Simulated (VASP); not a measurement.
# Lu (Im-3m) in VASP: further runs

The runs below take Lu through electric field gradients, with PBE.

Everything below comes from runs of VASP 6.6.1. Logs are shortened: lines on timing, memory, paths and dates and some standing lists are left out, and cuts for length are marked.

## (1) The cell of the first run

Symmetry: Im-3m, No. 229, cubic system. The conventional cell has a = 3.900 Å, b = 3.900 Å, c = 3.900 Å, α = 90.00°, β = 90.00°, γ = 90.00°. Within 4.4 Å of Lu (site symmetry m-3m) lie 14 Lu at 3.38 to 3.90 Å.

## (2) Electric field gradients, PBE

INCAR

```
ALGO = Normal ; EDIFF = 1E-8
ENCUT = 520 ; GGA = PE
ISIF = 2 ; ISMEAR = -1
LASPH = True ; LCHARG = False
LEFG = True ; LREAL = False
LWAVE = False ; NBANDS = 18
NELM = 80 ; PREC = Accurate
SIGMA = 0.08
```

KPOINTS

```
k-points
0
Gamma
  22 22 22
```

POSCAR

```
Lu
1.0
   -1.9499656895      1.9499656895      1.9499656895
    1.9499656895     -1.9499656895      1.9499656895
    1.9499656895      1.9499656895     -1.9499656895
Lu
1
Direct
    0.0000000000      0.0000000000      0.0000000000
```

Potentials or basis: VASP PAW PBE potentials, release 64 (Lu).

On the command line:

```sh
> cat potpaw_PBE.64/Lu/POTCAR > POTCAR
> mpirun -np 1 vasp_std > vasp.out
```

OUTCAR:

```text
EDIFF = 1E-8
   ENCUT = 520
   GGA = PE
   ISIF = 2
   ISMEAR = -1
   LASPH = True
   LREAL = False
   NELM = 80
   PREC = Accurate

 ion  position               nearest neighbor table
   1  0.000  0.000  0.000-

  LATTYP: Found a body centered cubic cell.
 ALAT       =     3.8999313790

  Lattice vectors:

 A1 = (  -1.9499656895,   1.9499656895,   1.9499656895)
 A2 = (   1.9499656895,  -1.9499656895,   1.9499656895)
 A3 = (   1.9499656895,   1.9499656895,  -1.9499656895)

Analysis of symmetry for initial positions (statically):
=====================================================================
 Subroutine PRICEL returns:
 Original cell was already a primitive cell.

 Routine SETGRP: Setting up the symmetry group for a
 body centered cubic supercell.

 Subroutine GETGRP returns: Found 48 space group operations
 (whereof 48 operations were pure point group operations)
 out of a pool of 48 trial point group operations.

The static configuration has the point symmetry O_h .

Analysis of symmetry for dynamics (positions and initial velocities):
=====================================================================
 Subroutine PRICEL returns:
 Original cell was already a primitive cell.

 Routine SETGRP: Setting up the symmetry group for a
 body centered cubic supercell.

 Subroutine GETGRP returns: Found 48 space group operations
 (whereof 48 operations were pure point group operations)
 out of a pool of 48 trial point group operations.

The dynamic configuration has the point symmetry O_h .

 Subroutine INISYM returns: Found 48 space group operations
 (whereof 48 operations are pure point group operations),
 and found     1 'primitive' translations

----------------------------------------------------------------------------------------

                                     Primitive cell

  volume of cell :      29.6579

  direct lattice vectors                    reciprocal lattice vectors
    -1.949965689  1.949965689  1.949965689     0.000000000  0.256414768  0.256414768
     1.949965689 -1.949965689  1.949965689     0.256414768  0.000000000  0.256414768
     1.949965689  1.949965689 -1.949965689     0.256414768  0.256414768  0.000000000

  length of vectors
     3.377439647  3.377439647  3.377439647     0.362625243  0.362625243  0.362625243

  position of ions in fractional coordinates (direct lattice)
     0.000000000  0.000000000  0.000000000

  ion indices of the primitive-cell ions
   primitive index   ion index
                 1           1

----------------------------------------------------------------------------------------

 KPOINTS: k-points

Automatic generation of k-mesh.
 Grid dimensions read from file:
 generate k-points for:   22   22   22

 Generating k-lattice:

  Cartesian coordinates                     Fractional coordinates (reciprocal lattice)
     0.000000000  0.011655217  0.011655217     0.045454545  0.000000000  0.000000000
     0.011655217  0.000000000  0.011655217     0.000000000  0.045454545  0.000000000
     0.011655217  0.011655217  0.000000000     0.000000000  0.000000000  0.045454545

  Length of vectors
     0.016482966  0.016482966  0.016482966

  Shift w.r.t. Gamma in fractional coordinates (k-lattice)
     0.000000000  0.000000000  0.000000000

 Subroutine IBZKPT returns following result:
 ===========================================

 Found    328 irreducible k-points:

 Following reciprocal coordinates:
            Coordinates               Weight
  0.000000  0.000000  0.000000      1.000000
  0.045455  0.000000  0.000000     12.000000
  0.090909  0.000000  0.000000     12.000000
  0.136364  0.000000  0.000000     12.000000
  0.181818  0.000000  0.000000     12.000000
  0.227273  0.000000  0.000000     12.000000
[... 16 lines left out ...]
  0.090909  0.090909  0.000000     24.000000
  0.136364  0.090909  0.000000     48.000000
 [... further k-points ...]
   k-points           NKPTS =    328   k-points in BZ     NKDIM =    328   number of bands    NBANDS=     18
   number of dos      NEDOS =    301   number of ions     NIONS =      1
   total plane-waves  NPLWV =  21952
   dimension x,y,z NGX =    28 NGY =   28 NGZ =   28
   dimension x,y,z NGXF=    56 NGYF=   56 NGZF=   56
   ions per type =               1
   NGX,Y,Z   is equivalent  to a cutoff of  13.78, 13.78, 13.78 a.u.
   NGXF,Y,Z  is equivalent  to a cutoff of  27.56, 27.56, 27.56 a.u.
 SYSTEM =  unknown system
   PREC   = accura    normal or accurate (medium, high low for compatibility)
   ISTART =      0    job   : 0-new  1-cont  2-samecut
   ICHARG =      2    charge: 1-file 2-atom 10-const
   ISPIN  =      1    spin polarized calculation?
   LNONCOLLINEAR =      F non collinear calculations
   LSORBIT =      F    spin-orbit coupling
   LASPH  =      T    aspherical Exc in radial PAW
   ENCUT  =  520.0 eV  38.22 Ry    6.18 a.u.   6.28  6.28  6.28*2*pi/ulx,y,z
   NELM   =     80;   NELMIN=  2; NELMDL= -5     # of ELM steps
   EDIFF  = 0.1E-07   stopping-criterion for ELM
   LREAL  =      F    real-space projection
   EDIFFG = 0.1E-06   stopping-criterion for IOM
   NSW    =      0    number of steps for IOM
   IBRION =     -1    ionic relax: 0-MD 1-quasi-New 2-CG
   NFREE  =      0    steps in history (QN), initial steepest desc. (CG)
   ISIF   =      2    stress and relaxation
   ISYM   =      2    0-nonsym 1-usesym 2-fastsym
   POTIM  = 0.5000    time-step for ionic-motion
   TEBEG  =    0.0;   TEEND  =   0.0 temperature during run
   PSTRESS=    0.0 pullay stress
   NELECT =      25.0000    total number of electrons
   NUPDOWN=      -1.0000    fix difference up-down
   EMIN   =  10.00;   EMAX   =-10.00  energy-range for DOS
   EFERMI =   0.00;   METHOD = LEGACY
   ISMEAR =    -1;   SIGMA  =   0.08  broadening in eV -4-tet -1-fermi 0-gaus
   EFERMI_NEDOS =   21; number of points for ismear=-14 and -15
   IALGO  =     38    algorithm
   IMIX   =      4    mixing-type and parameters
     AMIX     =   0.40;   BMIX     =  1.00
     AMIX_MAG =   1.60;   BMIX_MAG =  1.00
  volume/ion in A,a.u.               =      29.66       200.14
  Fermi-wavevector in a.u.,A,eV,Ry     =   1.546469  2.922403 32.539233  2.391566
  Thomas-Fermi vector in A             =   2.651701
   LORBIT       =      0    0 simple, 1 ext, 2 COOP (PROOUT), +10 PAW based schemes
   GGA     = PE    functional components
   LHFCALC =     F    Hartree Fock is set to
   AEXX    =    0.0000 exact exchange contribution
   IVDW    =     0    specifies the selected vdW correction
   LEPSILON=     F    determine dielectric tensor
   LRPA    =     F    only Hartree local field effects (RPA)
 non-spin polarized calculation
  energy-cutoff  :      520.00
  volume of cell :       29.66
 maximum number of plane-waves:       814
 NGX is ok and might be reduce to    28
   NGX = 13   NGY = 13   NGZ = 13

 number of electron      24.9999994 magnetization

 Free energy of the ion-electron system (eV)
  ---------------------------------------------------
  ext. energy  EPLUGINS =         0.00000000
  ---------------------------------------------------
  free energy    TOTEN  =        -4.40423213 eV

  energy without entropy =       -4.35711596  energy(sigma->0) =       -4.38067405

 E-fermi :   2.3011     XC(G=0): -10.5862

 val. band max:        2.2978685543   @ k =   0.5000   0.5000   0.1364
 cond. band min:       2.3048039440   @ k =   0.3182   0.1818   0.0000
 fundamental gap:      0.0069353897
 Fermi energy:         2.3010718800

 k-point     1 :       0.0000    0.0000    0.0000
  band No.  band energies     occupation
      1     -54.1385      2.00000
      2     -24.5668      2.00000
      3     -24.5668      2.00000
      4     -24.5668      2.00000
      5      -3.8086      2.00000
      6      -2.8906      2.00000
[... 10 lines left out ...]
     17       6.6076      0.00000
     18      13.8772      0.00000

 k-point     2 :       0.0455    0.0000    0.0000
  band No.  band energies     occupation
      1     -54.1379      2.00000
      2     -24.5767      2.00000
      3     -24.5700      2.00000
      4     -24.5668      2.00000
      5      -3.7489      2.00000
      6      -2.8901      2.00000
[... 10 lines left out ...]
     17       6.6068      0.00000
     18      13.9469      0.00000

 k-point     3 :       0.0909    0.0000    0.0000
  band No.  band energies     occupation
      1     -54.1362      2.00000
      2     -24.6056      2.00000
      3     -24.5792      2.00000
      4     -24.5669      2.00000
      5      -3.5722      2.00000
      6      -2.8886      2.00000
[... 412 lines left out ...]
 k-point    23 :       0.0909    0.0909    0.0000
  band No.  band energies     occupation
      1     -54.1319      2.00000
      2     -24.6762      2.00000
      3     -24.5928      2.00000
      4     -24.5762      2.00000
      5      -3.1180      2.00000
      6      -2.8848      2.00000
[... 10 lines left out ...]
     17       6.7162      0.00000
     18      14.4663      0.00000

 k-point    24 :       0.1364    0.0909    0.0000
  band No.  band energies     occupation
      1     -54.1285      2.00000
      2     -24.7288      2.00000
      3     -24.6100      2.00000
      4     -24.5790      2.00000
      5      -2.8820      2.00000
      6      -2.8726      2.00000
[... 10 lines left out ...]
     17       6.8091      0.00000
     18      14.5659      0.00000

 [... further k-points ...]
[... 5 lines left out ...]
  --------------------------------------------------------------------------------------
  -------------------------------------------------------------------------------------
  Total        0.0226790      0.0226790      0.0226790     -0.0000000     -0.0000000      0.0000000
  in kB        1.2251641      1.2251641      1.2251641     -0.0000000     -0.0000000      0.0000000
  external PRESSURE =       1.2251641 kB  Pullay stress =       0.0000000 kB

 VOLUME and BASIS-vectors are now :
 -----------------------------------------------------------------------------
  energy-cutoff  :      520.00
  volume of cell :       29.66
      direct lattice vectors                 reciprocal lattice vectors
    -1.949965689  1.949965689  1.949965689     0.000000000  0.256414768  0.256414768
     1.949965689 -1.949965689  1.949965689     0.256414768  0.000000000  0.256414768
     1.949965689  1.949965689 -1.949965689     0.256414768  0.256414768  0.000000000

 POSITION                                       TOTAL-FORCE (eV/Angst)
 -----------------------------------------------------------------------------------
      0.00000      0.00000      0.00000         0.000000      0.000000      0.000000
 -----------------------------------------------------------------------------------
    total drift:                               -0.000000     -0.000000     -0.000000

  FREE ENERGIE OF THE ION-ELECTRON SYSTEM (eV)
  ---------------------------------------------------
  free  energy   TOTEN  =        -4.4042321322 eV

  energy  without entropy=       -4.3571159583  energy(sigma->0) =       -4.38067405

 Electric field gradients (V/A^2)
---------------------------------------------------------------------
 ion       V_xx      V_yy      V_zz      V_xy      V_xz      V_yz
---------------------------------------------------------------------
   1      -0.000    -0.000     0.000     0.002     0.002     0.002
---------------------------------------------------------------------

 Electric field gradients after diagonalization (V/A^2)
 (convention: |V_zz| > |V_xx| > |V_yy|)
----------------------------------------------------------------------
 ion       V_xx      V_yy      V_zz     asymmetry (V_yy - V_xx)/ V_zz
----------------------------------------------------------------------
   1      -0.002    -0.002     0.004       0.000
----------------------------------------------------------------------

           NMR quadrupolar parameters

 Cq : quadrupolar parameter    Cq=e*Q*V_zz/h
 eta: asymmetry parameters     (V_yy - V_xx)/ V_zz
 Q  : nuclear electric quadrupole moment in mb (millibarn)
----------------------------------------------------------------------
 ion       Cq(MHz)       eta       Q (mb)
----------------------------------------------------------------------
   1       0.000       0.000       1.000
----------------------------------------------------------------------
```

Wall time 2.9 min (1 thread of Intel Xeon Platinum 8375C at 2.90GHz (Ice Lake), shared host); peak memory 0.31 GiB.

What came out:

```
Free energy : -4.4042 eV
Pressure    : 0.1 GPa
```

Caveat: without QUAD_EFG the Cq values of the log hold for a quadrupole moment of 1 mb, not for the nuclei; spin-orbit coupling is left out, which moves the levels of the heavy elements.

(Continued in part 2 of 3.)
